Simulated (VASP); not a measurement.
# Sr (Im-3m) in VASP: further runs

The runs below take Sr through relaxation of cell and atoms, single point, with PBEsol.

Everything below comes from runs of VASP 6.6.1. Logs are shortened: lines on timing, memory, paths and dates and some standing lists are left out, and cuts for length are marked.

### Step 1. The cell of the first run

The structure is cubic, space group Im-3m (No. 229). The conventional cell has a = 4.830 Å, b = 4.830 Å, c = 4.830 Å, α = 90.00°, β = 90.00°, γ = 90.00°. Sr (site symmetry m-3m) has 14 Sr at 4.18 to 4.83 Å within 5.5 Å.

This isn't the form of Sr at room conditions, which is fcc.

### Step 2. Relaxation of cell and atoms, PBEsol

Contents of INCAR:

```
ALGO = Normal ; EDIFF = 1E-7
EDIFFG = -0.03 ; ENCUT = 500
GGA = PS ; GGA_COMPAT = F
IBRION = 2 ; ISIF = 3
ISMEAR = -1 ; LASPH = T
LCHARG = F ; LREAL = F
LWAVE = F ; NELM = 120
NELMIN = 4 ; NSW = 80
PREC = Accurate ; SIGMA = 0.1
```

Contents of KPOINTS:

```
k-points
0
Gamma
  8 8 8
```

Contents of POSCAR:

```
Sr
1.0
    2.4150000000      2.4150000000      2.4150000000
   -2.4150000000      2.4150000000      2.4150000000
   -2.4150000000     -2.4150000000      2.4150000000
Sr
1
Direct
    0.0000000000      0.0000000000      0.0000000000
```

Potentials or basis: VASP PAW PBE potentials, release 64 (Sr_sv).

Launch:

```sh
> cat potpaw_PBE.64/Sr_sv/POTCAR > POTCAR
> mpirun -np 1 vasp_std > vasp.out
```

OUTCAR:

```text
EDIFF = 1E-7
   EDIFFG = -0.03
   ENCUT = 500
   GGA = PS
   IBRION = 2
   ISIF = 3
   ISMEAR = -1
   LASPH = T
   LREAL = F
   NELM = 120
   NELMIN = 4
   NSW = 80
   PREC = Accurate

 ion  position               nearest neighbor table
   1  0.000  0.000  0.000-

  LATTYP: Found a body centered cubic cell.
 ALAT       =     4.8300000000

  Lattice vectors:

 A1 = (   2.4150000000,  -2.4150000000,  -2.4150000000)
 A2 = (   2.4150000000,   2.4150000000,   2.4150000000)
 A3 = (  -2.4150000000,  -2.4150000000,   2.4150000000)

Analysis of symmetry for initial positions (statically):
=====================================================================
 Subroutine PRICEL returns:
 Original cell was already a primitive cell.

 Routine SETGRP: Setting up the symmetry group for a
 body centered cubic supercell.

 Subroutine GETGRP returns: Found 48 space group operations
 (whereof 48 operations were pure point group operations)
 out of a pool of 48 trial point group operations.

The static configuration has the point symmetry O_h .

Analysis of symmetry for dynamics (positions and initial velocities):
=====================================================================
 Subroutine PRICEL returns:
 Original cell was already a primitive cell.

 Routine SETGRP: Setting up the symmetry group for a
 body centered cubic supercell.

 Subroutine GETGRP returns: Found 48 space group operations
 (whereof 48 operations were pure point group operations)
 out of a pool of 48 trial point group operations.

The dynamic configuration has the point symmetry O_h .

 Subroutine INISYM returns: Found 48 space group operations
 (whereof 48 operations are pure point group operations),
 and found     1 'primitive' translations

----------------------------------------------------------------------------------------

                                     Primitive cell

  volume of cell :      56.3393

  direct lattice vectors                    reciprocal lattice vectors
     2.415000000  2.415000000  2.415000000     0.207039337  0.000000000  0.207039337
    -2.415000000  2.415000000  2.415000000    -0.207039337  0.207039337  0.000000000
    -2.415000000 -2.415000000  2.415000000     0.000000000 -0.207039337  0.207039337

  length of vectors
     4.182902700  4.182902700  4.182902700     0.292797839  0.292797839  0.292797839

  position of ions in fractional coordinates (direct lattice)
     0.000000000  0.000000000  0.000000000

  ion indices of the primitive-cell ions
   primitive index   ion index
                 1           1

----------------------------------------------------------------------------------------

 KPOINTS: k-points

Automatic generation of k-mesh.
 Grid dimensions read from file:
 generate k-points for:    8    8    8

 Generating k-lattice:

  Cartesian coordinates                     Fractional coordinates (reciprocal lattice)
     0.025879917  0.000000000  0.025879917     0.125000000  0.000000000  0.000000000
    -0.025879917  0.025879917  0.000000000     0.000000000  0.125000000  0.000000000
     0.000000000 -0.025879917  0.025879917     0.000000000  0.000000000  0.125000000

  Length of vectors
     0.036599730  0.036599730  0.036599730

  Shift w.r.t. Gamma in fractional coordinates (k-lattice)
     0.000000000  0.000000000  0.000000000

 Subroutine IBZKPT returns following result:
 ===========================================

 Found     29 irreducible k-points:

 Following reciprocal coordinates:
            Coordinates               Weight
  0.000000  0.000000  0.000000      1.000000
  0.125000  0.000000  0.000000     12.000000
  0.250000  0.000000  0.000000     12.000000
  0.375000  0.000000  0.000000     12.000000
  0.500000  0.000000  0.000000      6.000000
  0.250000  0.125000  0.000000     24.000000
[... 16 lines left out ...]
  0.375000  0.250000  0.250000     24.000000
  0.500000  0.250000  0.250000     12.000000
 [... further k-points ...]
   k-points           NKPTS =     29   k-points in BZ     NKDIM =     29   number of bands    NBANDS=      9
   number of dos      NEDOS =    301   number of ions     NIONS =      1
   total plane-waves  NPLWV =  32768
   dimension x,y,z NGX =    32 NGY =   32 NGZ =   32
   dimension x,y,z NGXF=    64 NGYF=   64 NGZF=   64
   ions per type =               1
   NGX,Y,Z   is equivalent  to a cutoff of  12.72, 12.72, 12.72 a.u.
   NGXF,Y,Z  is equivalent  to a cutoff of  25.44, 25.44, 25.44 a.u.
 SYSTEM =  unknown system
   PREC   = accura    normal or accurate (medium, high low for compatibility)
   ISTART =      0    job   : 0-new  1-cont  2-samecut
   ICHARG =      2    charge: 1-file 2-atom 10-const
   ISPIN  =      1    spin polarized calculation?
   LNONCOLLINEAR =      F non collinear calculations
   LSORBIT =      F    spin-orbit coupling
   LASPH  =      T    aspherical Exc in radial PAW
   ENCUT  =  500.0 eV  36.75 Ry    6.06 a.u.   7.63  7.63  7.63*2*pi/ulx,y,z
   NELM   =    120;   NELMIN=  4; NELMDL= -5     # of ELM steps
   EDIFF  = 0.1E-06   stopping-criterion for ELM
   LREAL  =      F    real-space projection
   EDIFFG = -.3E-01   stopping-criterion for IOM
   NSW    =     80    number of steps for IOM
   IBRION =      2    ionic relax: 0-MD 1-quasi-New 2-CG
   NFREE  =      1    steps in history (QN), initial steepest desc. (CG)
   ISIF   =      3    stress and relaxation
   ISYM   =      2    0-nonsym 1-usesym 2-fastsym
   POTIM  = 0.5000    time-step for ionic-motion
   TEBEG  =    0.0;   TEEND  =   0.0 temperature during run
   PSTRESS=    0.0 pullay stress
   NELECT =      10.0000    total number of electrons
   NUPDOWN=      -1.0000    fix difference up-down
   EMIN   =  10.00;   EMAX   =-10.00  energy-range for DOS
   EFERMI =   0.00;   METHOD = LEGACY
   ISMEAR =    -1;   SIGMA  =   0.10  broadening in eV -4-tet -1-fermi 0-gaus
   EFERMI_NEDOS =   21; number of points for ismear=-14 and -15
   IALGO  =     38    algorithm
   IMIX   =      4    mixing-type and parameters
     AMIX     =   0.40;   BMIX     =  1.00
     AMIX_MAG =   1.60;   BMIX_MAG =  1.00
  volume/ion in A,a.u.               =      56.34       380.20
  Fermi-wavevector in a.u.,A,eV,Ry     =   0.920035  1.738614 11.516848  0.846464
  Thomas-Fermi vector in A             =   2.045296
   LORBIT       =      0    0 simple, 1 ext, 2 COOP (PROOUT), +10 PAW based schemes
   GGA     = PS    functional components
   LHFCALC =     F    Hartree Fock is set to
   AEXX    =    0.0000 exact exchange contribution
   IVDW    =     0    specifies the selected vdW correction
   LEPSILON=     F    determine dielectric tensor
   LRPA    =     F    only Hartree local field effects (RPA)
 conjugate gradient relaxation of ions
 non-spin polarized calculation
  energy-cutoff  :      500.00
  volume of cell :       56.34
 maximum number of plane-waves:      1464
 NGX is ok and might be reduce to    32

--------------------------------------- Ionic step        1  -------------------------------------------

 number of electron      10.0000000 magnetization

 Free energy of the ion-electron system (eV)
  ---------------------------------------------------
  ext. energy  EPLUGINS =         0.00000000
  ---------------------------------------------------
  free energy    TOTEN  =        -1.84041757 eV

  energy without entropy =       -1.79658806  energy(sigma->0) =       -1.81850281

------------------------ aborting loop because EDIFF is reached ----------------------------------------

  FORCE on cell =-STRESS in cart. coord.  units (eV):
  Direction    XX          YY          ZZ          XY          YZ          ZX
  --------------------------------------------------------------------------------------
  -------------------------------------------------------------------------------------
  Total       -0.3350829     -0.3350829     -0.3350829     -0.0000000      0.0000000      0.0000000
  in kB       -9.5290892     -9.5290892     -9.5290892     -0.0000000      0.0000000      0.0000000
  external PRESSURE =      -9.5290892 kB  Pullay stress =       0.0000000 kB
[... 55 lines left out ...]
  energy  without entropy=       -1.8112726955  energy(sigma->0) =       -1.83193165

--------------------------------------- Ionic step        3  -------------------------------------------

 number of electron      10.0000000 magnetization

 Free energy of the ion-electron system (eV)
  ---------------------------------------------------
  ext. energy  EPLUGINS =         0.00000000
  ---------------------------------------------------
  free energy    TOTEN  =        -1.85600606 eV

  energy without entropy =       -1.81665077  energy(sigma->0) =       -1.83632842

 E-fermi :   1.6766     XC(G=0):  -7.6278

 val. band max:        1.6104008923   @ k =   0.5000   0.3750   0.3750
 cond. band min:       1.7368552167   @ k =   0.5000   0.2500   0.2500
 fundamental gap:      0.1264543244
 Fermi energy:         1.6765813495

 k-point     1 :       0.0000    0.0000    0.0000
  band No.  band energies     occupation
      1     -34.6975      2.00000
      2     -16.5840      2.00000
      3     -16.5840      2.00000
      4     -16.5840      2.00000
      5      -2.0372      2.00000
      6       4.1458      0.00000
      7       4.1458      0.00000
      8       4.1458      0.00000
      9       5.5655      0.00000
[... 265 lines left out ...]
 k-point    24 :       0.5000    0.2500    0.2500
  band No.  band energies     occupation
      1     -34.6688      2.00000
      2     -16.7986      2.00000
      3     -16.7147      2.00000
      4     -16.6746      2.00000
      5       1.5149      1.66876
      6       1.7369      0.70743
      7       3.8094      0.00000
      8       3.8556      0.00000
      9       5.9621      0.00000

 [... further k-points ...]

------------------------ aborting loop because EDIFF is reached ----------------------------------------

  FORCE on cell =-STRESS in cart. coord.  units (eV):
  Direction    XX          YY          ZZ          XY          YZ          ZX
  --------------------------------------------------------------------------------------
  -------------------------------------------------------------------------------------
  Total       -0.0161680     -0.0161680     -0.0161680     -0.0000000     -0.0000000     -0.0000000
  in kB       -0.5016476     -0.5016476     -0.5016476     -0.0000000     -0.0000000     -0.0000000
  external PRESSURE =      -0.5016476 kB  Pullay stress =       0.0000000 kB
[... 16 lines left out ...]
  FREE ENERGIE OF THE ION-ELECTRON SYSTEM (eV)
  ---------------------------------------------------
  free  energy   TOTEN  =        -1.8560060649 eV

  energy  without entropy=       -1.8166507674  energy(sigma->0) =       -1.83632842

 reached required accuracy - stopping structural energy minimisation
```

It took 40 s on 1 thread of Intel Xeon 8481C, shared host; peak memory 0.19 GiB.

Results:

```yaml
Free_energy: -1.8560 eV
Relaxed_volume: 51.64 Å³/atom
Relaxed_cell: a = 4.063 Å, b = 4.063 Å, c = 4.063 Å, α = 70.53°, β = 109.47°, γ = 70.53°
Space_group_after_relaxing_to_0.1_Å: Im-3m (No. 229)
Energy_gained_by_relaxing: 15.6 meV/atom
Ionic_steps: 3
Pressure_after_relaxing: -0.1 GPa
Band_gap_on_the_k_mesh: zero (bands 5 and 6 overlap by 0.58 eV)
```

The path:
```tsv
step	energy change (eV)	largest force (eV/Å)	pressure (GPa)	volume (Å³)
1	0.0000	0.0000	-0.95	56.34
2	-0.0122	0.0000	-0.48	53.65
3	-0.0156	0.0000	-0.05	51.64
```

Final structure:
```xyz
1
Lattice="2.3459 2.3459 2.3459 -2.3459 2.3459 2.3459 -2.3459 -2.3459 2.3459" Properties=species:S:1:pos:R:3 pbc="T T T"
Sr    0.0000    0.0000    0.0000
```

Caveat: the PAW data sets were made with another functional, which shifts forces and pressure a little.

### Step 3. Single point, PBEsol

This run uses another cell than the first one, of 51.42 Å³/atom.

Contents of INCAR:

```
  ALGO = Normal
  EDIFF = 1E-6
  ENCUT = 500
  GGA = PS
  GGA_COMPAT = F
  ISIF = 2
  ISMEAR = -1
  LASPH = T
  LCHARG = T
  LELF = T
  LREAL = F
  LVHAR = T
  LWAVE = F
  NBANDS = 11
  NELM = 120
  PREC = Accurate
  SIGMA = 0.1
```

KPOINTS is that of step 2.

Contents of POSCAR:

```
Sr
1.0
    2.3425889527      2.3425889527      2.3425889527
   -2.3425889527      2.3425889527      2.3425889527
   -2.3425889527     -2.3425889527      2.3425889527
Sr
1
Direct
    0.0000000000      0.0000000000      0.0000000000
```

Potentials or basis: VASP PAW PBE potentials, release 64 (Sr_sv).

Launch:

```sh
> cat potpaw_PBE.64/Sr_sv/POTCAR > POTCAR
> mpirun -np 1 vasp_std > vasp.out
```

Wall time 13 s (1 thread of Intel Xeon 8481C, shared host); peak memory 0.17 GiB.

The run converged. Its results:

* Free energy: -1.8558 eV
* Pressure: 0.0 GPa
* Band gap on the k mesh: zero (bands 5 and 6 overlap by 0.59 eV)

Levels at points of the mesh, in eV from the Fermi level:
```csv
k point,band 2,band 3,band 4,band 5,band 6,band 7,band 8,band 9
"(0.00, 0.00, 0.00)",-18.25,-18.25,-18.25,-3.72,2.48,2.48,2.48,3.90
"(0.50, 0.00, 0.00)",-18.50,-18.33,-18.25,-1.02,0.37,1.24,3.73,4.44
"(0.50, 0.50, 0.50)",-18.43,-18.43,-18.43,-0.19,-0.19,3.92,3.92,3.92
```

Caveat: the PAW data sets were made with another functional, which shifts forces and pressure a little.

### Step 4. Relaxation of cell and atoms, PBEsol, target pressure 20 GPa, at which the enthalpy is minimised

Contents of INCAR:

```
PREC = Accurate
ENCUT = 500
EDIFF = 1E-7
ISMEAR = -1
SIGMA = 0.1
LREAL = False
LASPH = True
NELM = 120
ALGO = Normal
ISIF = 3
LWAVE = False
LCHARG = False
GGA = PS
IBRION = 2
NSW = 80
EDIFFG = -0.03
PSTRESS = 200.0
GGA_COMPAT = False
NELMIN = 4
```

Contents of KPOINTS:

```
regular mesh
0
Gamma
  8 8 8
```

Contents of POSCAR:

```
Sr
1.0
    2.4150000000      2.4150000000      2.4150000000
   -2.4150000000      2.4150000000      2.4150000000
   -2.4150000000     -2.4150000000      2.4150000000
Sr
1
Direct
    0.0000000000      0.0000000000      0.0000000000
```

Launch:

```sh
> cat potpaw_PBE.64/Sr_sv/POTCAR > POTCAR
> mpirun -np 1 vasp_std > vasp.out
```

It took 60 s on 1 thread of Intel Xeon 8481C, shared host; peak memory 0.2 GiB.

It converged, with:

- Free energy: -0.8996 eV
- Relaxed volume: 27.63 Å³/atom
- Relaxed cell: a = 3.298 Å, b = 3.298 Å, c = 3.298 Å, α = 70.53°, β = 109.47°, γ = 70.53°
- Space group after relaxing (to 0.1 Å): Im-3m (No. 229)
- Energy change on relaxing (the run minimises the enthalpy): +940.8 meV/atom
- Ionic steps: 6
- Pressure after relaxing: 19.9 GPa
- Band gap on the k mesh: zero (bands 5 and 6 overlap by 2.58 eV)

The path:
```tsv
step	energy change (eV)	largest force (eV/Å)	pressure (GPa)	volume (Å³)
1	0.0000	0.0000	-0.95	56.34
2	4.5302	0.0000	92.96	15.09
3	0.7560	0.0000	16.60	29.25
4	0.9149	0.0000	19.41	27.84
5	0.9695	0.0000	20.37	27.40
6	0.9408	0.0000	19.86	27.63
```

Final structure:
```xyz
1
Lattice="1.9044 1.9044 1.9044 -1.9044 1.9044 1.9044 -1.9044 -1.9044 1.9044" Properties=species:S:1:pos:R:3 pbc="T T T"
Sr    1.9044    1.9044    1.9044
```

Levels at points of the mesh, in eV from the Fermi level:
```tsv
k point	band 2	band 3	band 4	band 5	band 6	band 7	band 8	band 9
(0.00, 0.00, 0.00)	-16.69	-16.69	-16.69	-3.98	3.33	3.33	3.33	5.78
(0.50, 0.00, 0.00)	-18.37	-17.18	-16.72	-1.49	1.09	2.93	6.01	7.00
(0.50, 0.50, 0.50)	-17.78	-17.78	-17.78	-1.38	-1.38	8.15	8.15	8.15
```

Caveat: the cell is relaxed towards a set pressure, so the run minimises the enthalpy, not the energy; the volume moved by over 15 % at a fixed basis, so the end points are rough; the PAW data sets were made with another functional, which shifts forces and pressure a little.

### Step 5. Overview

| task | cell | gap on the mesh (eV) | pressure (GPa) |
| --- | --- | --- | --- |
| relaxation of cell and atoms | relaxed from a = 4.183 Å, angles 70.5, 109.5, 70.5°, 1 atom | none | -0.1 |
| single point | a = 4.057 Å, angles 70.5, 109.5, 70.5°, 1 atom | none | 0.0 |
| relaxation of cell and atoms | relaxed to 20 GPa from a = 4.183 Å, angles 70.5, 109.5, 70.5°, 1 atom | none | 19.9 |

Alike in all rows: level PBEsol; potentials or basis VASP PAW PBE potentials, release 64 (Sr_sv); no spin polarisation; k mesh 8 × 8 × 8; cutoff (eV) 500; smearing fermi-dirac 0.1 eV.

Caveats: the PAW data sets were made with another functional, which shifts forces and pressure a little; the cell is relaxed towards a set pressure, so the run minimises the enthalpy, not the energy (at least some runs); the volume moved by over 15 % at a fixed basis, so the end points are rough (at least some runs).

Total energies depend on the potentials used, so only differences within one code and one set of settings carry meaning.

The gap in the log of VASP goes by the Fermi energy; the results here count the filled bands.